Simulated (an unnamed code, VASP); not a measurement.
HfN in VASP and in the unnamed code

```
CELL_PARAMETERS angstrom
0.00000 2.23411 2.23411
2.23411 0.00000 2.23411
2.23411 2.23411 0.00000
ATOMIC_POSITIONS crystal
Hf 0.00000 0.00000 0.00000
N 0.50000 0.50000 0.50000
```

Alike in both runs: functional LDA; k mesh 16 × 16 × 16; occupations gaussian, width 0.1 eV; no spin polarisation.

The unnamed code relaxed the structure, and its values are those at the end. VASP's run is a single point on that final structure, the one shown.

|  | VASP | unnamed code |
| --- | --- | --- |
| version | VASP 6.6.1 | unnamed code |
| potentials or method | VASP PAW LDA potentials, release 64 (Hf_pv, N), cutoff 520 eV | scalar-relativistic, plane waves, PAW |
| valence electrons in the cell | 15 | 31 |

VASP gave:

| Item | Value |
| --- | --- |
| gap on the k mesh at the Fermi level (eV) | none |
| pressure (GPa) | -1.3 |

Q: What did the unnamed code give for the same quantities?

A: gap on the k mesh at the Fermi level (eV): none; pressure (GPa): 0.0.

LDA's correlation is that of Perdew and Zunger in VASP and of Perdew and Wang (1992) in the unnamed code. A gap of «none» marks a metal or a gap that the smearing closes. VASP's potentials hold 15 valence electrons a cell and the unnamed code's 31, so a difference there can come from the potentials and not from the codes.

Neither program's run includes spin-orbit coupling.

How long it took:

- unnamed code: 7.4 s of wall time on 4 threads of an AMD EPYC 7R43 (Zen 3), started by `dft run input.yaml --threads 4 --pin off --max-ram 10240MiB --backend cpu --events-out ev --progress --plain --runs-dir out`.

Each time is that of a single run on a shared host, so it is rough. The unnamed code's time covers its whole relaxation, of 7 steps. The unnamed code was a development build. These times show the scale of the cost.
